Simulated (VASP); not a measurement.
Input of a VASP 6.6.1 run:

The input INCAR:

```
PREC = Accurate
ENCUT = 520
EDIFF = 1E-6
ISMEAR = 0
SIGMA = 0.15
LREAL = False
LASPH = True
NELM = 60
ALGO = Fast
ISIF = 2
LWAVE = False
LCHARG = False
GGA = PS
NBANDS = 18
```

The input KPOINTS:

```
regular mesh
0
Gamma
  14 14 14
```

The input POSCAR:

```
Si2Mo
1.0
   -1.5667287244      1.4832680247      4.0175780842
    1.4824015302     -1.4621597934      3.9745746457
    1.6382838136      1.5337148826     -4.0089687717
Si Mo
2 1
Direct
    0.3350436046      0.3332336761     -0.0003796271
    0.6649702887      0.6667632848      0.0003828813
   -0.0000138933      0.0000030390     -0.0000032541
```

Potentials or basis: VASP PAW PBE potentials, release 64 (Si, Mo_sv).

Launch:

```console
$ cat potpaw_PBE.64/Si/POTCAR potpaw_PBE.64/Mo_sv/POTCAR > POTCAR
$ mpirun -np 1 vasp_std > vasp.out
```

Q: Predict the band gap on the k mesh.

A: Zero (bands 11 and 12 overlap by 1.16 eV).

Q: Predict the largest force.

A: 0.010 eV/Å.

Stress tensor (GPa, compression positive):
```
 17.29 -11.32   5.42
-11.32  27.85  -1.79
  5.42  -1.79  -0.94
```

Caveat: the stress differs along the axes, from -1 to 28 GPa; the PAW data sets were made with another functional, which shifts forces and pressure a little.

The PBEsol single point behind this (3 atoms in its input) needed 28 min of wall time on one MPI rank of virtual AMD Turin. The host was shared, so the time is rough.
